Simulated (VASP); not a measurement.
# Ca31O33 (a cell with a defect) in VASP: single point with PBEsol

Aim: the single point of Ca31O33 (a cell with a defect) with PBEsol.

Program: VASP 6.6.1. These are calculated values, not measurements. Logs are shortened: lines on timing, memory, paths and dates and some standing lists are left out, and cuts for length are marked.

### 1 The cell of the first run

The cell holds a defect, 64 atoms: a = 9.535 Å, b = 9.535 Å, c = 9.535 Å, α = 90.00°, β = 90.00°, γ = 90.00°.

### 2 Single point, PBEsol

Input file INCAR:

```
SYSTEM = Ca31O33
  PREC = Accurate
  ENCUT = 520
  EDIFF = 1E-7
  ISMEAR = -1
  SIGMA = 0.05
  LREAL = Auto
  LASPH = .True.
  NELM = 100
  ALGO = Normal
  ISIF = 2
  LWAVE = .False.
  LCHARG = .False.
  GGA = PS
  NBANDS = 292
  ISYM = 0
```

Input file KPOINTS:

```
Automatic mesh
0
Gamma
  1 1 1
  0.25 0.25 0.25
```

Input file POSCAR:

```
Ca31O33
1.0
    9.5352000000      0.0000000000      0.0000000000
    0.0000000000      9.5352000000      0.0000000000
    0.0000000000      0.0000000000      9.5352000000
O Ca
33 31
Direct
    0.2473820000      0.0009950000      0.9992060000
    0.2466250000      0.0016570000      0.4991840000
    0.2464990000      0.5010010000      0.9988080000
    0.2325800000      0.5010670000      0.4992170000
    0.7485910000      0.0006990000      0.9994560000
    0.7498370000      0.0006000000      0.4994260000
    0.7496010000      0.5007670000      0.9991460000
    0.7657580000      0.5017540000      0.4951820000
    0.9976450000      0.2507430000      0.9996020000
    0.9960670000      0.2508090000      0.4997530000
    0.9973360000      0.7509260000      0.9993860000
    0.9951300000      0.7505920000      0.4995140000
    0.4984990000      0.2496090000      0.9991840000
    0.4986360000      0.2317300000      0.4997390000
    0.4982960000      0.7520600000      0.9994930000
    0.4988340000      0.7696550000      0.5003510000
    0.9973040000      0.0008190000      0.2493740000
    0.9976540000      0.0006820000      0.7494920000
    0.9948930000      0.5009010000      0.2496750000
    0.9957010000      0.5006380000      0.7491920000
    0.4981910000      0.0005210000      0.2481030000
    0.4985850000      0.0011600000      0.7504920000
    0.4988340000      0.4997810000      0.2308940000
    0.4983050000      0.5008760000      0.7689160000
    0.6268140000      0.4750480000      0.5266920000
    0.2483570000      0.2517840000      0.2502950000
    0.2489390000      0.2519340000      0.7482710000
    0.2484240000      0.7499690000      0.2502830000
    0.2484600000      0.7499290000      0.7483390000
    0.7471040000      0.2526050000      0.2516190000
    0.7483480000      0.2514680000      0.7487930000
    0.7467220000      0.7490100000      0.2512900000
    0.7471160000      0.7485110000      0.7473080000
    0.9990360000      0.0007770000      0.9995190000
    0.9999880000      0.0007370000      0.4993680000
    0.0001080000      0.5009010000      0.9996790000
    0.0047850000      0.5013570000      0.4999230000
    0.4968590000      0.0009830000      0.9992960000
    0.4952250000      0.0001720000      0.4985940000
    0.4949800000      0.5015160000      0.0001440000
    0.2490440000      0.2515640000      0.9992830000
    0.2508420000      0.2561230000      0.4993510000
    0.2487660000      0.7503510000      0.9991650000
    0.2530010000      0.7451070000      0.4993880000
    0.7473020000      0.2494380000      0.9995810000
    0.7447750000      0.2436010000      0.5004010000
    0.7468840000      0.7517810000      0.9992370000
    0.7431510000      0.7582210000      0.4993280000
    0.2487660000      0.0010070000      0.2498300000
    0.2491000000      0.0010160000      0.7486770000
    0.2523820000      0.5008140000      0.2547700000
    0.2514780000      0.5008960000      0.7440440000
    0.7469210000      0.0008220000      0.2482450000
    0.7472600000      0.0005620000      0.7506970000
    0.7438500000      0.5006750000      0.2411070000
    0.7443760000      0.4998460000      0.7566070000
    0.9981580000      0.2517680000      0.2500690000
    0.9986260000      0.2511300000      0.7492790000
    0.9980990000      0.7499130000      0.2499430000
    0.9981240000      0.7502210000      0.7489400000
    0.4977160000      0.2551750000      0.2528710000
    0.4987110000      0.2549420000      0.7452490000
    0.4972010000      0.7472730000      0.2527710000
    0.4977610000      0.7474900000      0.7451450000
```

Potentials or basis: VASP PAW PBE potentials, release 64 (O, Ca_sv).

Command:

```bash
cat potpaw_PBE.64/O/POTCAR potpaw_PBE.64/Ca_sv/POTCAR > POTCAR
mpirun -np 1 vasp_std > vasp.out
```

OUTCAR:

```text
SYSTEM = Ca31O33
   PREC = Accurate
   ENCUT = 520
   EDIFF = 1E-7
   ISMEAR = -1
   LREAL = Auto
   LASPH = .True.
   NELM = 100
   ISIF = 2
   GGA = PS
   ISYM = 0

 ion  position               nearest neighbor table
   1  0.247  0.001  0.999-  34 2.37  38 2.38  50 2.39  41 2.39  49 2.39  43 2.39
   2  0.247  0.002  0.499-  35 2.35  39 2.37  49 2.38  50 2.38  42 2.43  44 2.45
   3  0.246  0.501  0.999-  36 2.35  40 2.37  43 2.38  41 2.38  52 2.43  51 2.44
   4  0.233  0.501  0.499-  37 2.17  44 2.34  51 2.34  52 2.34  42 2.34
   5  0.749  0.001  0.999-  45 2.37  54 2.37  53 2.37  47 2.37  34 2.39  38 2.40
   6  0.750  0.001  0.499-  48 2.31  46 2.32  35 2.39  53 2.40  54 2.40  39 2.43
   7  0.750  0.501  0.999-  55 2.31  56 2.31  36 2.39  47 2.39  45 2.40  40 2.43
   8  0.766  0.502  0.495-  25 1.38  37 2.28  55 2.43  48 2.46  46 2.47  56 2.50
   9  0.998  0.251  1.000-  34 2.38  36 2.39  58 2.39  45 2.39  57 2.39  41 2.40
  10  0.996  0.251  0.500-  58 2.38  57 2.38  35 2.38  37 2.39  46 2.40  42 2.43
  11  0.997  0.751  0.999-  34 2.38  36 2.38  60 2.39  47 2.39  59 2.39  43 2.40
  12  0.995  0.751  0.500-  37 2.38  60 2.38  59 2.38  35 2.39  48 2.40  44 2.46
  13  0.498  0.250  0.999-  38 2.37  45 2.37  41 2.38  40 2.40  61 2.42  62 2.42
  14  0.499  0.232  0.500-  39 2.21  46 2.35  62 2.35  61 2.36  42 2.37
  15  0.498  0.752  0.999-  47 2.37  38 2.37  43 2.38  40 2.39  63 2.42  64 2.43
  16  0.499  0.770  0.500-  39 2.20  48 2.33  64 2.34  44 2.36  63 2.37
  17  0.997  0.001  0.249-  34 2.38  35 2.38  53 2.39  59 2.39  57 2.39  49 2.40
  18  0.998  0.001  0.749-  34 2.38  35 2.39  54 2.39  58 2.39  60 2.39  50 2.40
  19  0.995  0.501  0.250-  59 2.37  57 2.38  36 2.38  37 2.39  55 2.40  51 2.46
  20  0.996  0.501  0.749-  37 2.38  58 2.38  60 2.38  36 2.39  56 2.40  52 2.44
  21  0.498  0.001  0.248-  53 2.37  38 2.37  49 2.38  39 2.39  63 2.42  61 2.43
  22  0.499  0.001  0.750-  54 2.37  38 2.37  50 2.38  39 2.40  64 2.42  62 2.42
  23  0.499  0.500  0.231-  40 2.20  55 2.34  61 2.34  51 2.36  63 2.37
  24  0.498  0.501  0.769-  40 2.21  56 2.35  62 2.36  64 2.36  52 2.37
  25  0.627  0.475  0.527-   8 1.38  56 2.47  46 2.49
  26  0.248  0.252  0.250-  51 2.38  42 2.38  61 2.38  57 2.39  49 2.39  41 2.39
  27  0.249  0.252  0.748-  42 2.37  52 2.37  62 2.38  58 2.39  50 2.39  41 2.39
  28  0.248  0.750  0.250-  63 2.37  44 2.38  51 2.38  59 2.39  49 2.39  43 2.39
  29  0.248  0.750  0.748-  44 2.37  52 2.38  64 2.38  60 2.39  43 2.39  50 2.39
  30  0.747  0.253  0.252-  55 2.37  46 2.37  61 2.38  57 2.39  53 2.40  45 2.40
  31  0.748  0.251  0.749-  56 2.37  46 2.37  62 2.38  58 2.39  45 2.39  54 2.39
[... 12 lines left out ...]
  44  0.253  0.745  0.499-   4 2.34  16 2.36  29 2.37  28 2.38   2 2.45  12 2.46
  45  0.747  0.249  1.000-   5 2.37  13 2.37   9 2.39  31 2.39   7 2.40  30 2.40
  46  0.745  0.244  0.500-   6 2.32  14 2.35  31 2.37  30 2.37  10 2.40   8 2.47  25 2.49
  47  0.747  0.752  0.999-  15 2.37   5 2.37  11 2.39   7 2.39  33 2.40  32 2.40
  48  0.743  0.758  0.499-   6 2.31  16 2.33  33 2.37  32 2.37  12 2.40   8 2.46
  49  0.249  0.001  0.250-   2 2.38  21 2.38   1 2.39  26 2.39  28 2.39  17 2.40
  50  0.249  0.001  0.749-  22 2.38   2 2.38   1 2.39  27 2.39  29 2.39  18 2.40
  51  0.252  0.501  0.255-   4 2.34  23 2.36  26 2.38  28 2.38   3 2.44  19 2.46
  52  0.251  0.501  0.744-   4 2.34  24 2.37  27 2.37  29 2.38   3 2.43  20 2.44
  53  0.747  0.001  0.248-  21 2.37   5 2.37  17 2.39   6 2.40  30 2.40  32 2.40
  54  0.747  0.001  0.751-  22 2.37   5 2.37  18 2.39  31 2.39   6 2.40  33 2.40
[... 234 lines left out ...]
  Thomas-Fermi vector in A             =   2.495765
   LORBIT       =      0    0 simple, 1 ext, 2 COOP (PROOUT), +10 PAW based schemes
   GGA     = PS    functional components
   LHFCALC =     F    Hartree Fock is set to
   AEXX    =    0.0000 exact exchange contribution
   IVDW    =     0    specifies the selected vdW correction
   LEPSILON=     F    determine dielectric tensor
   LRPA    =     F    only Hartree local field effects (RPA)
 non-spin polarized calculation
  energy-cutoff  :      520.00
  volume of cell :      866.94
 maximum number of plane-waves:     23336
 NGX is ok and might be reduce to    70

 number of electron     507.9999900 magnetization

 Free energy of the ion-electron system (eV)
  ---------------------------------------------------
  ext. energy  EPLUGINS =         0.00000000
  ---------------------------------------------------
  free energy    TOTEN  =      -423.47506859 eV

  energy without entropy =     -423.33947278  energy(sigma->0) =     -423.40727068

 E-fermi :   2.1856     XC(G=0): -10.7854

 val. band max:        2.1457161550   @ k =   0.2500  -0.2500   0.2500
 cond. band min:       2.2215057389   @ k =  -0.2500   0.2500   0.2500
 fundamental gap:      0.0757895839
 Fermi energy:         2.1855732143

 k-point     1 :       0.2500    0.2500    0.2500
  band No.  band energies     occupation
      1     -35.1975      2.00000
      2     -35.1771      2.00000
      3     -35.1707      2.00000
      4     -35.1534      2.00000
      5     -35.0634      2.00000
      6     -35.0374      2.00000
[... 1065 lines left out ...]
    265       7.7384      0.00000
    266       7.7426      0.00000
 [bands above 266 left out]

------------------------ aborting loop because EDIFF is reached ----------------------------------------

  FORCE on cell =-STRESS in cart. coord.  units (eV):
  Direction    XX          YY          ZZ          XY          YZ          ZX
  --------------------------------------------------------------------------------------
  -------------------------------------------------------------------------------------
  Total        5.5235576      5.7727866      5.9926375     -0.2466144     -0.3129061      0.2437590
  in kB       10.2079856     10.6685811     11.0748836     -0.4557635     -0.5782761      0.4504866
  external PRESSURE =      10.6504834 kB  Pullay stress =       0.0000000 kB

 VOLUME and BASIS-vectors are now :
 -----------------------------------------------------------------------------
  energy-cutoff  :      520.00
  volume of cell :      866.94
      direct lattice vectors                 reciprocal lattice vectors
     9.535200000  0.000000000  0.000000000     0.104874570  0.000000000  0.000000000
     0.000000000  9.535200000  0.000000000     0.000000000  0.104874570  0.000000000
     0.000000000  0.000000000  9.535200000     0.000000000  0.000000000  0.104874570

 POSITION                                       TOTAL-FORCE (eV/Angst)
 -----------------------------------------------------------------------------------
      2.35884      0.00949      9.52763         0.000745     -0.006228      0.003064
      2.35162      0.01580      4.75982        -0.015432     -0.017570     -0.000734
      2.35042      4.77714      9.52383        -0.023835      0.004277      0.008866
      2.21770      4.77777      4.76013         0.031380     -0.014568      0.011640
      7.13796      0.00667      9.53001        -0.001094     -0.010317      0.005844
      7.14985      0.00572      4.76213         0.004148     -0.004667     -0.002989
[... 56 lines left out ...]
      4.74091      7.12540      2.41022         0.014546     -0.043930      0.044594
      4.74625      7.12747      7.10511         0.008105     -0.022166     -0.003652
 -----------------------------------------------------------------------------------
    total drift:                                0.008616      0.013473     -0.010996

  FREE ENERGIE OF THE ION-ELECTRON SYSTEM (eV)
  ---------------------------------------------------
  free  energy   TOTEN  =      -423.4750685871 eV

  energy  without entropy=     -423.3394727771  energy(sigma->0) =     -423.40727068
```

It took 60 min on 1 thread of AMD EPYC 7R43 (Zen 3), shared host; peak memory 1.1 GiB.

Results:

```
Free energy            : -423.4751 eV
Pressure               : 1.1 GPa
Largest force          : 0.434 eV/Å
Band gap on the k mesh : 0.08 eV
```

Forces on the atoms (eV/Å):
```
O    0.001 -0.006  0.003
O   -0.015 -0.018 -0.001
O   -0.024  0.004  0.009
O    0.031 -0.015  0.012
O   -0.001 -0.010  0.006
O    0.004 -0.005 -0.003
O    0.024  0.003  0.009
O    0.410  0.137 -0.038
O    0.007  0.002  0.007
O   -0.001  0.010 -0.005
O    0.005 -0.001  0.004
O    0.000 -0.008 -0.004
O   -0.004 -0.007  0.008
O   -0.037  0.008 -0.049
O   -0.007  0.020 -0.004
O   -0.004 -0.064 -0.076
O    0.009  0.001 -0.015
O    0.007 -0.002  0.014
O    0.016  0.000 -0.007
O    0.008  0.004  0.017
O   -0.002  0.016 -0.018
O   -0.006 -0.009  0.016
O   -0.001  0.079  0.040
O   -0.028  0.030 -0.021
O   -0.421 -0.059  0.045
O   -0.011  0.000 -0.013
O   -0.017 -0.008  0.018
O   -0.015  0.003 -0.017
O   -0.010  0.009  0.014
O    0.016 -0.008 -0.016
O    0.022 -0.019  0.019
O    0.009 -0.001 -0.022
O    0.013  0.004  0.019
Ca  -0.004  0.002  0.002
Ca   0.007 -0.020 -0.001
Ca   0.001 -0.007 -0.027
Ca  -0.048 -0.035 -0.014
Ca   0.007  0.006 -0.009
Ca   0.003  0.026  0.050
Ca   0.009 -0.049 -0.004
Ca   0.013  0.009 -0.006
Ca   0.056  0.001  0.009
Ca   0.003 -0.005 -0.001
Ca  -0.003  0.028  0.000
Ca  -0.021  0.008 -0.005
Ca  -0.026  0.019 -0.004
Ca  -0.005  0.001 -0.005
Ca   0.011 -0.033  0.004
Ca  -0.008  0.000  0.019
Ca   0.007  0.002 -0.023
Ca   0.038 -0.003  0.007
Ca   0.024 -0.011  0.001
Ca   0.004  0.006  0.022
Ca  -0.010  0.002 -0.019
Ca  -0.042 -0.003  0.041
Ca  -0.010 -0.003 -0.040
Ca  -0.008 -0.018  0.013
Ca  -0.006  0.000 -0.010
Ca  -0.003  0.024  0.031
Ca  -0.002  0.004 -0.029
Ca   0.008  0.004  0.024
Ca   0.002  0.021 -0.016
Ca   0.015 -0.044  0.045
Ca   0.008 -0.022 -0.004
```

Caveat: the PAW data sets were made with another functional, which shifts forces and pressure a little.
